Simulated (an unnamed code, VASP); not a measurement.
Two plane-wave programs on Ag

```xyz
1
Lattice="0.0000 2.1453 2.0942 2.1453 0.0000 2.0942 2.1453 2.1453 0.0000" Properties=species:S:1:pos:R:3 pbc="T T T"
Ag    0.0000    0.0000    0.0000
```

Change from the starting cell: strain +0.050 along x and y, +0.025 along z, atoms carried along.

Alike in both runs: task single point; functional PBE; k mesh 20 × 20 × 20; occupations gaussian, width 0.15 eV; no spin polarisation.

|  | VASP | unnamed code |
| --- | --- | --- |
| version | VASP 6.6.1 | unnamed code |
| potentials or method | VASP PAW PBE potentials, release 64 (Ag) | scalar-relativistic, plane waves, PAW |
| plane-wave cutoff (eV) | 520 | 420 |
| valence electrons in the cell | 11 | 19 |

|  | VASP | unnamed code | unnamed code less VASP |
| --- | --- | --- | --- |
| gap on the k mesh at the Fermi level (eV) | none | none | - |
| pressure (GPa) | -5.7 | -5.7 | +0.04 |
| traceless stress, the component that is largest in VASP (GPa) | 0.39 | 0.39 | +0.001 |

A gap of «none» marks a metal or a gap that the smearing closes. VASP's potentials hold 11 valence electrons a cell and the unnamed code's 19, so a difference there can come from the potentials and not from the codes.

How long it took:

- unnamed code: 12 s of wall time on 1 thread of an Arm Neoverse V1, started by `dft run input.yaml --threads 1 --pin off --max-ram 2560MiB --backend cpu --events-out ev --progress --plain --runs-dir out`.

Each time is that of a single run on a shared host, so it is rough. A time includes anything else that the run computed. The unnamed code was a development build.
